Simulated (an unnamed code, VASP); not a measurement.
**SiNi in VASP and in the unnamed code**

```
CELL_PARAMETERS angstrom
5.17310 0.00000 0.00000
0.00000 3.33810 0.00000
0.00000 0.00000 5.60490
ATOMIC_POSITIONS crystal
Si 0.32141 0.75000 0.08284
Si 0.17859 0.25000 0.58284
Si 0.82141 0.75000 0.41716
Si 0.67859 0.25000 0.91716
Ni 0.00835 0.25000 0.18781
Ni 0.49165 0.75000 0.68781
Ni 0.50835 0.25000 0.31219
Ni 0.99165 0.75000 0.81219
```

Alike in both runs: functional PBE; k mesh 8 × 10 × 6; occupations gaussian, width 0.1 eV; no spin polarisation.

The unnamed code relaxed the structure, and its values are those at the end. VASP's run is a single point on that final structure, the one shown.

|  | VASP | unnamed code |
| --- | --- | --- |
| version | VASP 6.6.1 | unnamed code |
| potentials or method | VASP PAW PBE potentials, release 64 (Si, Ni) | scalar-relativistic, plane waves, PAW |
| plane-wave cutoff (eV) | 600 | 420 |
| valence electrons in the cell | 56 | 88 |

```csv
,VASP,unnamed code,unnamed code less VASP
gap on the k mesh at the Fermi level (eV),none,none,-
pressure (GPa),1.7,1.8,+0.06
rms of the force components (eV/Å),0.004,0.000,-0.0042
```

A gap of «none» marks a metal or a gap that the smearing closes. VASP's potentials hold 56 valence electrons a cell and the unnamed code's 88, so a difference there can come from the potentials and not from the codes. The unnamed code's warnings: stress scf threshold loose.

Cost of the runs:

|  | VASP | unnamed code |
| --- | --- | --- |
| wall time | not given | 19 s |
| run on | 1 core | 8 threads |
| processor | virtual AMD Turin | Arm Neoverse V1 |
| launch command | `mpirun -np 1 vasp_std > vasp.out` | `dft run input.yaml --threads 8 --pin off --max-ram 20480MiB --backend cpu --events-out ev --progress --plain --runs-dir out` |

Each run was timed once on a shared host, so it is rough. The unnamed code's time covers its whole relaxation, of 3 steps. The unnamed code was a development build.
